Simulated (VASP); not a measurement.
ZnSb2C:

```
Zn C Sb
1.0
     3.89306    0.00000    0.00000
    -1.94653    3.37149    0.00000
     0.00000    0.00000    6.69599
Zn C Sb
1 1 2
Cartesian
  0.0000 2.2477 0.0640
  1.9465 1.1238 3.4004
  0.0000 2.2477 2.6661
  1.9465 1.1238 5.5875
```

Base run:

```yaml
Program: VASP 6.6.1
Functional: PBE
Potentials_or_basis: VASP PAW PBE potentials, release 64 (Zn, C, Sb)
Cutoff: 520 eV
k_mesh: 6 × 6 × 4
Occupations: fermi-dirac, width 0.02 eV
Spin: no spin polarisation
```

Its results: band gap on the k mesh zero (bands 13 and 14 overlap by 1.99 eV); pressure 1.8 GPa; largest force 0.165 eV/Å.

Problem. The run is repeated on the same cell with these changes: functional from PBE to HSE06; k mesh from 6 × 6 × 4 to 6 × 6 × 2. What comes out?

Solution. Band gap on the k mesh zero (bands 13 and 14 overlap by 1.99 eV); pressure -1.3 GPa; largest force 0.252 eV/Å.

Several settings changed at once.

Caveats: some runs use coarse meshes; spin-orbit coupling is left out, which moves the levels of the heavy elements; the PAW data sets were made with another functional, which shifts forces and pressure a little (at least some runs).

Wall times with 4 atoms in the input: PBE single point, 37 s; HSE06 single point, 45 min. They ran on one MPI rank of Intel Xeon Platinum 8559C (Emerald Rapids). Launch command: `mpirun -np 1 vasp_std > vasp.out`. This isn't a like-for-like benchmark. The hosts were shared, so the times are rough.
